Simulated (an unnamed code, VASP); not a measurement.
## One calculation of Cd, two programs

```
Cd
1.0
     3.66480    0.00000    0.00000
    -1.83240    3.17381    0.00000
     0.00000    0.00000    5.72252
Cd
2
Direct
  0.66667 0.33333 0.75000
  0.33333 0.66667 0.25000
```

Alike in both runs: task single point; functional PBE; k mesh 6 × 6 × 4; occupations gaussian, width 0.1 eV; no spin polarisation.

```csv
,VASP,unnamed code
version,VASP 6.6.1,unnamed code
potentials or method,"VASP PAW PBE potentials, release 64 (Cd)","scalar-relativistic, plane waves, PAW"
plane-wave cutoff (eV),520,420
valence electrons in the cell,24,40
```

```csv
,VASP,unnamed code,unnamed code less VASP
gap on the k mesh at the Fermi level (eV),none,none,-
pressure (GPa),-3.4,-3.4,-0.05
"traceless stress, the component that is largest in VASP (GPa)",-0.56,-0.56,+0.002
```

A gap of «none» marks a metal or a gap that the smearing closes. VASP's potentials hold 24 valence electrons a cell and the unnamed code's 40, so a difference there can come from the potentials and not from the codes.

Run times:

|  | VASP | unnamed code |
| --- | --- | --- |
| wall time | not given | 3.3 s |
| run on | 1 core | 1 thread |
| processor | Intel Xeon Platinum 8375C (Ice Lake) | not recorded |
| launch command | `mpirun -np 1 vasp_std > vasp.out` | `dft run input.yaml --threads 1 --pin off --max-ram 1331MiB --backend cpu --events-out ev --progress --plain --runs-dir out` |

Each time is that of a single run on a host shared with other jobs, which can slow it. A run may also have computed things that aren't shown. The unnamed code was a development build. These times show the scale of the cost.
